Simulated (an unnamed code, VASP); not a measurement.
**Two plane-wave programs on YN**

```
Y N
1.0
     2.98145    0.00000    0.00000
     0.00000    2.98145    0.00000
     0.00000    0.00000    2.98145
Y N
1 1
Direct
  0.00000 0.00000 0.00000
  0.50000 0.50000 0.50000
```

Alike in both runs: task single point; functional PBE; k mesh 6 × 6 × 6; occupations fermi-dirac, width 0.02 eV; non-collinear spin, spin-orbit coupling.

|  | VASP | unnamed code |
| --- | --- | --- |
| version | VASP 6.6.1 | unnamed code |
| potentials or method | VASP PAW PBE potentials, release 64 (Y_sv, N) | plane waves, PAW |
| plane-wave cutoff (eV) | 600 | 420 |
| valence electrons in the cell | 16 | 16 |

|  | VASP | unnamed code | unnamed code less VASP |
| --- | --- | --- | --- |
| net moment per atom (μB) | 0.00 | 0.00 | 0.000 |

The unnamed code's warnings: optics on partly filled bands.

Run times:

- unnamed code: 34 s of wall time on 4 threads of an AMD EPYC (Zen 3), started by `dft run input.yaml --threads 4 --pin off --max-ram 3686MiB --backend cpu --events-out ev --progress --plain --runs-dir out`.

Each run was timed once on a shared host, so it is rough. A run may also have computed things that aren't shown. The unnamed code was a development build. These times show the scale of the cost.
